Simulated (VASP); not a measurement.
**Dy3Re: relaxation of cell and atoms with PBE**

Dy3Re:

```
Dy Re
1.0
     4.59485    0.00000    0.00000
     0.00000    4.59485    0.00000
     0.00000    0.00000    4.59485
Dy Re
3 1
Direct
  0.00000 0.50000 0.50000
  0.50000 0.50000 0.00000
  0.50000 0.00000 0.50000
  0.00000 0.00000 0.00000
```

The cell was generated, and may not be a known phase.

- Program: VASP 6.6.1
- Task: relaxation of cell and atoms
- Functional: PBE
- Potentials or basis: VASP PAW PBE potentials, release 64 (Dy_3, Re), 4f in core
- Cutoff: 600 eV
- k mesh: 10 × 10 × 10
- Occupations: gaussian, width 0.1 eV
- Spin: collinear spin
- Starting moments: [0.0, 0.0, 0.0, 0.67] μB
- Dipole correction: no
- Further INCAR settings: ALGO = Normal; EDIFF = 1e-07; IBRION = 2; EDIFFG = -0.01; NSW = 100; ISIF = 3

| Item | Value |
| --- | --- |
| Relaxed volume | 24.37 Å³/atom |
| Relaxed cell | a = 4.602 Å, b = 4.602 Å, c = 4.602 Å, α = 90.00°, β = 90.00°, γ = 90.00° |
| Space group after relaxing (to 0.1 Å) | Pm-3m (No. 221) |
| Energy gained by relaxing | 0.1 meV/atom |
| Ionic steps | 3 |
| Pressure after relaxing | 0.0 GPa |
| Band gap on the k mesh | zero (filled and empty bands overlap) |
| Net moment | 0.00 μB per cell |
| Valence electrons inside the program's atomic spheres | Dy 8.27; Re 5.60 |

Step by step:
```tsv
step	energy change (eV)	largest force (eV/Å)	pressure (GPa)	volume (Å³)
1	0.0000	0.0000	0.36	97.01
2	-0.0004	0.0000	-0.21	97.78
3	-0.0005	0.0000	0.00	97.49
```

Final structure:
```yaml
crystal:
  lattice:
    - [4.60245, 0.00000, 0.00000]
    - [0.00000, 4.60245, 0.00000]
    - [0.00000, 0.00000, 4.60245]
  atoms:
    - { symbol: Dy, position: [0.00000, 0.50000, 0.50000] }
    - { symbol: Dy, position: [0.50000, 0.50000, 0.00000] }
    - { symbol: Dy, position: [0.50000, 0.00000, 0.50000] }
    - { symbol: Re, position: [0.00000, 0.00000, 0.00000] }
```

Levels at points of the mesh, in eV from the Fermi level:
Spin up:
| k point | band 13 | band 14 | band 15 | band 16 | band 17 | band 18 | band 19 | band 20 | band 21 |
| --- | --- | --- | --- | --- | --- | --- | --- | --- | --- |
| (0.00, 0.00, 0.00) | -2.91 | -2.19 | -2.19 | -2.19 | 1.02 | 1.02 | 1.02 | 2.93 | 2.93 |
| (0.50, 0.00, 0.00) | -1.51 | -1.42 | -0.79 | -0.79 | -0.26 | -0.18 | 0.07 | 0.07 | 2.25 |
| (0.50, 0.50, 0.00) | -1.72 | -0.95 | -0.84 | -0.84 | -0.24 | -0.19 | 0.10 | 0.49 | 0.49 |
| (0.50, 0.50, 0.50) | -2.92 | -0.32 | -0.32 | 0.59 | 0.59 | 0.59 | 1.34 | 1.34 | 1.34 |
Spin down:
```csv
k point,band 15,band 16,band 17,band 18,band 19,band 20
"(0.00, 0.00, 0.00)",-2.19,-2.19,1.02,1.02,1.02,2.93
"(0.50, 0.00, 0.00)",-0.79,-0.79,-0.26,-0.18,0.07,0.07
"(0.50, 0.50, 0.00)",-0.84,-0.84,-0.24,-0.19,0.10,0.49
"(0.50, 0.50, 0.50)",-0.32,0.59,0.59,0.59,1.34,1.34
```

Run time: 5.3 min on 4 MPI ranks on Intel(R) Xeon(R) Platinum 8259CL CPU @ 2.50GHz (Skylake/Cascade Lake), with other jobs on the host, peak memory 0.45 GiB a rank.

Caveat: the magnetic or orbital state may not be the lowest; the moments typed at the start vanished in this run; spin-orbit coupling is left out, which moves the levels of the heavy elements; the 4f electrons are frozen in the core, so they carry no moment and show no levels.
